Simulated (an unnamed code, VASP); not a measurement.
Two plane-wave programs on V2H

The input INCAR:

```
PREC = Accurate
ENCUT = 600
EDIFF = 1E-7
ISMEAR = 0
SIGMA = 0.1
LREAL = False
LASPH = True
NELM = 100
ALGO = Normal
ISIF = 3
LWAVE = False
LCHARG = False
GGA = PS
IBRION = 2
NSW = 100
EDIFFG = -0.05
```

Contents of KPOINTS:

```
regular mesh
0
Gamma
  8 8 4
```

Contents of POSCAR:

```
V2H
1.0
    2.2300000000     -1.5000000000      0.0000000000
    2.2300000000      1.5000000000      0.0000000000
   -0.4274700000      0.0000000000      4.4394700000
V H
2 1
Direct
    0.7500000000      0.7500000000      0.7500000000
    0.2500000000      0.2500000000      0.2500000000
    0.5000000000      0.5000000000      0.0000000000
```

Input for the unnamed code:

```yaml
crystal:
  lattice:
    - [2.23, -1.5, 0.0]
    - [2.23, 1.5, 0.0]
    - [-0.42747, 0.0, 4.43947]
  atoms:
    - { symbol: V, position: [0.75, 0.75, 0.75] }
    - { symbol: V, position: [0.25, 0.25, 0.25] }
    - { symbol: H, position: [0.5, 0.5, 0.0] }
basis:
  ecutwfc: 420
kpoints:
  mp_grid: { grid: [8, 8, 4] }
hamiltonian:
  xc: pbesol
scf:
  occupations: { method: gaussian, width: 0.1 }
output:
  forces: true
  stress: true
  eigenvalues: true
relax:
  adjacent_minimum: "off"
  f_tol: 0.05
  max_steps: 80
  cell: { stress_tol: 0.5 }
```

Alike in both runs: task relaxation of cell and atoms; functional PBEsol; k mesh 8 × 8 × 4; occupations gaussian, width 0.1 eV; no spin polarisation.

|  | VASP | unnamed code |
| --- | --- | --- |
| version | VASP 6.6.1 | unnamed code |
| potentials or method | VASP PAW PBE potentials, release 64 (V_sv, H), cutoff 600 eV | scalar-relativistic, plane waves, PAW |
| valence electrons in the cell | 27 | 27 |

```csv
,VASP,unnamed code,unnamed code less VASP
"gap on the k mesh at the Fermi level, each at its own relaxed structure (eV)",none,none,-
relaxed volume (Å³/atom),9.30,9.30,-0.007
relaxed cell length with the largest relative difference (Å),4.381,4.399,+0.0182
```

VASP's potentials were made for PBE, not for PBEsol. A gap of «none» marks a metal or a gap that the smearing closes.

How long it took:

|  | unnamed code | VASP |
| --- | --- | --- |
| wall time | 17 s | not given |
| run on | 1 thread | 1 core |
| processor | Arm Neoverse V1 | Intel Xeon 6975P-C (Granite Rapids) |
| launch command | `dft run input.yaml --threads 1 --pin off --max-ram 2560MiB --backend cpu --events-out ev --progress --plain --runs-dir out` | `mpirun -np 1 vasp_std > vasp.out` |

Each time is that of a single run on a host shared with other jobs, which can slow it. The unnamed code's time covers its whole relaxation, of 6 steps. The unnamed code was a development build. These times show the scale of the cost.
